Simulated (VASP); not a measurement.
Write the native input for VASP 6.6.1 that does the following.

- Task: single point
- Functional: PBE
- Potentials or basis: VASP PAW PBE potentials, release 64 (Au)
- Cutoff: 520 eV
- k mesh: 14 × 14 × 14
- Occupations: fermi-dirac, width 0.03 eV
- Spin: no spin polarisation
- Dipole correction: no
- Further INCAR settings: ALGO = Normal; EDIFF = 1e-06; NBANDS = 12

The structure of Au lies in POSCAR:

```
Au
1.0
    0.0000000000      2.0782666844      2.0782666844
    2.0782666844      0.0000000000      2.0782666844
    2.0782666844      2.0782666844      0.0000000000
Au
1
Direct
    0.0000000000      0.0000000000      0.0000000000
```

These files were run (other wordings do the same):

INCAR

```
SYSTEM = Au
PREC = Accurate ; ENCUT = 520
EDIFF = 1E-6 ; ISMEAR = -1
SIGMA = 0.03 ; LREAL = .False.
LASPH = .True. ; NELM = 100
ALGO = Normal ; ISIF = 2
LWAVE = .False. ; LCHARG = .False.
GGA = PE ; NBANDS = 12
```

KPOINTS

```
regular mesh
0
Gamma
  14 14 14
  0 0 0
```

Potentials or basis: VASP PAW PBE potentials, release 64 (Au).

Command:

```console
$ cat potpaw_PBE.64/Au/POTCAR > POTCAR
$ mpirun -np 1 vasp_std > vasp.out
```

Results of the run:

```json
{
  "Pressure": "-0.2 GPa",
  "Band gap on the k mesh": "zero (an odd number of electrons rules out a gap without spin polarisation)"
}
```

Caveat: spin-orbit coupling is left out, which moves the levels of the heavy elements.

It took 12 s on 1 thread of Intel Xeon 8259CL, with other jobs on the host, peak memory 0.16 GiB.
